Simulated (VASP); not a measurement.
A run of VASP 6.6.1:

File INCAR:

```
SYSTEM = NbN
ALGO = Normal
EDIFF = 1E-7
EDIFFG = -0.002
ENCUT = 600
GGA = PE
GGA_COMPAT = .FALSE.
IBRION = 2
ISIF = 3
ISMEAR = 0
LASPH = .TRUE.
LCHARG = .FALSE.
LREAL = .FALSE.
LWAVE = .FALSE.
NELM = 120
NELMIN = 4
NSW = 100
PREC = Accurate
SIGMA = 0.1
```

KPOINTS

```
k-points
0
G
  16 16 16
  0 0 0
```

Contents of POSCAR:

```
NbN
1.0
    0.0000000000      2.1950000000      2.1950000000
    2.1950000000      0.0000000000      2.1950000000
    2.1950000000      2.1950000000      0.0000000000
Nb N
1 1
Direct
    0.0000000000      0.0000000000      0.0000000000
    0.5000000000      0.5000000000      0.5000000000
```

Potentials or basis: VASP PAW PBE potentials, release 64 (Nb_sv, N).

Command:

```bash
$ cat potpaw_PBE.64/Nb_sv/POTCAR potpaw_PBE.64/N/POTCAR > POTCAR
$ mpirun -np 1 vasp_std > vasp.out
```

Hardware: 1 thread of Intel Xeon 8259CL, on a shared host.

Q: Estimate the wall time of this run.

A: Run time: 5.5 min on 1 thread of Intel Xeon 8259CL (shared host), peak memory 0.21 GiB. Counts: scf iterations 92, k points 145, ion steps 16.
